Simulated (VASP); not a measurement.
A run of VASP 6.6.1 is set up as follows.

Contents of INCAR:

```
SYSTEM = Si
ALGO     = Normal         ! electronic algorithm
EDIFF    = 1E-8           ! SCF threshold, eV
ENCUT    = 500            ! plane-wave cutoff, eV
GGA_COMPAT= .False.      
IBRION   = 8              ! ionic algorithm
ISIF     = 2              ! what is computed and relaxed
ISMEAR   = 0              ! smearing method
LASPH    = .True.         ! aspherical terms in the spheres
LCHARG   = .False.        ! write CHGCAR
LEPSILON = .True.         ! dielectric tensor by DFPT
LREAL    = .False.        ! projectors in reciprocal space
LWAVE    = .False.        ! write WAVECAR
NELM     = 120            ! most SCF steps
NSW      = 1              ! ionic steps
PREC     = Accurate       ! precision mode
SIGMA    = 0.01           ! smearing width, eV
```

File KPOINTS:

```
k-points
0
Gamma
  12 12 12
  0 0 0
```

The input POSCAR:

```
Si
1.0
    0.0000000000      2.7009841755      2.7009841755
    2.7009841755      0.0000000000      2.7009841755
    2.7009841755      2.7009841755      0.0000000000
Si
2
Direct
    0.7500000000      0.7500000000      0.7500000000
    0.5000000000      0.5000000000      0.5000000000
```

Potentials or basis: VASP PAW LDA potentials, release 64 (Si).

Run with:

```bash
$ cat potpaw_LDA.64/Si/POTCAR > POTCAR
$ mpirun -np 1 vasp_std > vasp.out
```

(1) Estimate the electronic dielectric tensor (diagonal).

(2) Predict the Born charges (mean of the diagonal).

(3) Predict the highest phonon frequency at Γ.

Results:

(1) 13.43.

(2) Si +0.00 e.

(3) 513 cm⁻¹.

Cost: the LDA phonon run behind this needed 6.3 min (wall time) on one MPI rank of Intel Xeon 8481C. The host was shared with other jobs, which can slow a run.
